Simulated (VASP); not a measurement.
HfO2, 6 atoms in the cell. The cell holds a slab with vacuum, 6 atoms: a = 3.109 Å, b = 3.109 Å, c = 22.164 Å, α = 90.00°, β = 90.00°, γ = 120.00°.  This cell differs from its parent crystal: layers slid over each other.

- Program: VASP 6.6.1
- Task: single point
- Functional: PBE
- Dispersion: D3(BJ)
- Potentials or basis: VASP PAW PBE potentials, release 64 (Hf_pv, O)
- Cutoff: 520 eV
- k mesh: 9 × 9 × 1
- Occupations: gaussian, width 0.05 eV
- Spin: no spin polarisation
- Dipole correction: yes
- Further INCAR settings: ALGO = Normal; EDIFF = 1e-06; NBANDS = 31; NELMDL = -8

Potentials or basis: VASP PAW PBE potentials, release 64 (Hf_pv, O).

The run is started by

```console
$ cat potpaw_PBE.64/Hf_pv/POTCAR potpaw_PBE.64/O/POTCAR > POTCAR
$ mpirun -np 1 vasp_std > vasp.out
```

Hardware: 1 thread of Intel Xeon 8481C, on a shared host.

Q: How long does it take, and how much memory?

A: Run time: 92 s on 1 thread of Intel Xeon 8481C, with other jobs on the host, peak memory 0.32 GiB. Counts: scf iterations 28, k points 12.
